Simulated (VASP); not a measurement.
# Rb (Fm-3m) in VASP: single point with PBEsol

Aim: the single point of Rb with PBEsol.

All numbers are computed with VASP 6.6.1; they aren't measurements. Logs are shortened: lines on timing, memory, paths and dates and some standing lists are left out, and cuts for length are marked.

## (1) The cell of the first run

Symmetry: Fm-3m, No. 225, cubic system. The conventional cell has a = 7.002 Å, b = 7.002 Å, c = 7.002 Å, α = 90.00°, β = 90.00°, γ = 90.00°.

This isn't the form of Rb at room conditions, which is bcc.

## (2) Single point, PBEsol

INCAR reads:

```
SYSTEM = Rb
ALGO = Normal ; EDIFF = 1E-6
ENCUT = 500 ; GGA = PS
GGA_COMPAT = .False. ; ISIF = 2
ISMEAR = -1 ; LASPH = .True.
LCHARG = .False. ; LREAL = .False.
LWAVE = .False. ; NBANDS = 10
NELM = 120 ; PREC = Accurate
SIGMA = 0.1
```

KPOINTS reads:

```
k-points
0
Gamma
  5 5 5
  0 0 0
```

POSCAR reads:

```
Rb
1.0
    4.9508284456      0.0000000000      0.0000000000
    2.4754142228      4.2875432037      0.0000000000
    2.4754142228      1.4291810679      4.0423344986
Rb
1
Direct
    0.0000000000      0.0000000000      0.0000000000
```

Potentials or basis: VASP PAW PBE potentials, release 64 (Rb_sv).

Run with:

```console
> cat potpaw_PBE.64/Rb_sv/POTCAR > POTCAR
> mpirun -np 1 vasp_std > vasp.out
```

OUTCAR:

```text
SYSTEM = Rb
   EDIFF = 1E-6
   ENCUT = 500
   GGA = PS
   ISIF = 2
   ISMEAR = -1
   LASPH = .True.
   LREAL = .False.
   NELM = 120
   PREC = Accurate

 ion  position               nearest neighbor table
   1  0.000  0.000  0.000-

  LATTYP: Found a face centered cubic cell.
 ALAT       =     7.0015287328

  Lattice vectors:

 A1 = (   4.9508284456,   0.0000000000,   0.0000000000)
 A2 = (   2.4754142228,   4.2875432037,   0.0000000000)
 A3 = (   2.4754142228,   1.4291810679,   4.0423344986)

Analysis of symmetry for initial positions (statically):
=====================================================================
 Subroutine PRICEL returns:
 Original cell was already a primitive cell.

 Routine SETGRP: Setting up the symmetry group for a
 face centered cubic supercell.

 Subroutine GETGRP returns: Found 48 space group operations
 (whereof 48 operations were pure point group operations)
 out of a pool of 48 trial point group operations.

The static configuration has the point symmetry O_h .

Analysis of symmetry for dynamics (positions and initial velocities):
=====================================================================
 Subroutine PRICEL returns:
 Original cell was already a primitive cell.

 Routine SETGRP: Setting up the symmetry group for a
 face centered cubic supercell.

 Subroutine GETGRP returns: Found 48 space group operations
 (whereof 48 operations were pure point group operations)
 out of a pool of 48 trial point group operations.

The dynamic configuration has the point symmetry O_h .

 Subroutine INISYM returns: Found 48 space group operations
 (whereof 48 operations are pure point group operations),
 and found     1 'primitive' translations

----------------------------------------------------------------------------------------

                                     Primitive cell

  volume of cell :      85.8062

  direct lattice vectors                    reciprocal lattice vectors
     4.950828446  0.000000000  0.000000000     0.201986397 -0.116616901 -0.082460601
     2.475414223  4.287543204  0.000000000     0.000000000  0.233233801 -0.082460601
     2.475414223  1.429181068  4.042334499     0.000000000  0.000000000  0.247381804

  length of vectors
     4.950828446  4.950828446  4.950828446     0.247381804  0.247381804  0.247381804

  position of ions in fractional coordinates (direct lattice)
     0.000000000  0.000000000  0.000000000

[... 62 lines left out ...]
   EDIFFG = 0.1E-04   stopping-criterion for IOM
   NSW    =      0    number of steps for IOM
   IBRION =     -1    ionic relax: 0-MD 1-quasi-New 2-CG
   NFREE  =      0    steps in history (QN), initial steepest desc. (CG)
   ISIF   =      2    stress and relaxation
   ISYM   =      2    0-nonsym 1-usesym 2-fastsym
   POTIM  = 0.5000    time-step for ionic-motion
   TEBEG  =    0.0;   TEEND  =   0.0 temperature during run
   PSTRESS=    0.0 pullay stress
   NELECT =       9.0000    total number of electrons
   NUPDOWN=      -1.0000    fix difference up-down
   EMIN   =  10.00;   EMAX   =-10.00  energy-range for DOS
   EFERMI =   0.00;   METHOD = LEGACY
   ISMEAR =    -1;   SIGMA  =   0.10  broadening in eV -4-tet -1-fermi 0-gaus
   EFERMI_NEDOS =   21; number of points for ismear=-14 and -15
   IALGO  =     38    algorithm
   IMIX   =      4    mixing-type and parameters
     AMIX     =   0.40;   BMIX     =  1.00
     AMIX_MAG =   1.60;   BMIX_MAG =  1.00
  volume/ion in A,a.u.               =      85.81       579.05
  Fermi-wavevector in a.u.,A,eV,Ry     =   0.772057  1.458976  8.110055  0.596072
  Thomas-Fermi vector in A             =   1.873608
   LORBIT       =      0    0 simple, 1 ext, 2 COOP (PROOUT), +10 PAW based schemes
   GGA     = PS    functional components
   LHFCALC =     F    Hartree Fock is set to
   AEXX    =    0.0000 exact exchange contribution
   IVDW    =     0    specifies the selected vdW correction
   LEPSILON=     F    determine dielectric tensor
   LRPA    =     F    only Hartree local field effects (RPA)
 non-spin polarized calculation
  energy-cutoff  :      500.00
  volume of cell :       85.81
 maximum number of plane-waves:      2199
   NGX = 17   NGY = 17   NGZ = 17

 number of electron       9.0000000 magnetization

 Free energy of the ion-electron system (eV)
  ---------------------------------------------------
  ext. energy  EPLUGINS =         0.00000000
  ---------------------------------------------------
  free energy    TOTEN  =        -1.06065566 eV

  energy without entropy =       -1.04573455  energy(sigma->0) =       -1.05319511

 E-fermi :   0.1266     XC(G=0):  -5.6688

 val. band max:       -0.3286509782   @ k =   0.4000   0.0000  -0.0000
 cond. band min:       0.1351481582   @ k =   0.4000   0.4000   0.0000
 fundamental gap:      0.4637991364
 Fermi energy:         0.1265991482

 k-point     1 :       0.0000    0.0000    0.0000
  band No.  band energies     occupation
      1     -28.7450      2.00000
      2     -12.7866      2.00000
      3     -12.7866      2.00000
      4     -12.7866      2.00000
      5      -1.9782      2.00000
      6       3.7242      0.00000
      7       3.7242      0.00000
      8       3.7242      0.00000
      9       5.1252      0.00000
     10       5.1252      0.00000
[... 105 lines left out ...]
 k-point    10 :      -0.4000    0.4000    0.2000
  band No.  band energies     occupation
      1     -28.7387      2.00000
      2     -12.8748      2.00000
      3     -12.8476      2.00000
      4     -12.8217      2.00000
      5       0.6175      0.01466
      6       1.7760      0.00000
      7       1.8527      0.00000
      8       3.3053      0.00000
      9       5.1979      0.00000
     10       5.3996      0.00000

------------------------ aborting loop because EDIFF is reached ----------------------------------------

  FORCE on cell =-STRESS in cart. coord.  units (eV):
  Direction    XX          YY          ZZ          XY          YZ          ZX
  --------------------------------------------------------------------------------------
  -------------------------------------------------------------------------------------
  Total       -0.0057775     -0.0057775     -0.0057775     -0.0000000      0.0000000      0.0000000
  in kB       -0.1078773     -0.1078773     -0.1078773     -0.0000000      0.0000000      0.0000000
  external PRESSURE =      -0.1078773 kB  Pullay stress =       0.0000000 kB

 VOLUME and BASIS-vectors are now :
 -----------------------------------------------------------------------------
  energy-cutoff  :      500.00
  volume of cell :       85.81
      direct lattice vectors                 reciprocal lattice vectors
     4.950828446  0.000000000  0.000000000     0.201986397 -0.116616901 -0.082460601
     2.475414223  4.287543204  0.000000000     0.000000000  0.233233801 -0.082460601
     2.475414223  1.429181068  4.042334499     0.000000000  0.000000000  0.247381804

 POSITION                                       TOTAL-FORCE (eV/Angst)
 -----------------------------------------------------------------------------------
      0.00000      0.00000      0.00000         0.000000      0.000000      0.000000
 -----------------------------------------------------------------------------------
    total drift:                                0.000000     -0.000000     -0.000000

  FREE ENERGIE OF THE ION-ELECTRON SYSTEM (eV)
  ---------------------------------------------------
  free  energy   TOTEN  =        -1.0606556614 eV

  energy  without entropy=       -1.0457345546  energy(sigma->0) =       -1.05319511
```

stdout:

```text
POSCAR found type information on POSCAR Rb
 POSCAR found :  1 types and       1 ions
 scaLAPACK will be used
 -----------------------------------------------------------------------------
|                                                                             |
|                                                                             |
|     You enforced a specific xc type in the INCAR file but a different       |
|     I HOPE YOU KNOW WHAT YOU ARE DOING!                                     |
|                                                                             |
 -----------------------------------------------------------------------------

 LDA part: xc-table for (Slater+PW92), standard interpolation
 POSCAR, INCAR and KPOINTS ok, starting setup
 FFT: planning ... GRIDC
 FFT: planning ... GRID_SOFT
 FFT: planning ... GRID
 WAVECAR not read
 entering main loop
```

Run time: 11 s. Hardware: 1 thread of Intel Xeon 8481C, shared host; peak memory 0.19 GiB.

What came out:

```
Free energy            : -1.0607 eV
Pressure               : 0.0 GPa
Band gap on the k mesh : zero (an odd number of electrons rules out a gap without spin polarisation)
```

Levels at points of the mesh, in eV from the Fermi level:
```tsv
k point	band 1	band 2	band 3	band 4	band 5	band 6	band 7	band 8	band 9	band 10
(0.00, 0.00, 0.00)	-28.87	-12.91	-12.91	-12.91	-2.10	3.60	3.60	3.60	5.00	5.00
```

Caveat: the PAW data sets were made with another functional, which shifts forces and pressure a little.

The gap in the log of VASP goes by the Fermi energy; the results here count the filled bands.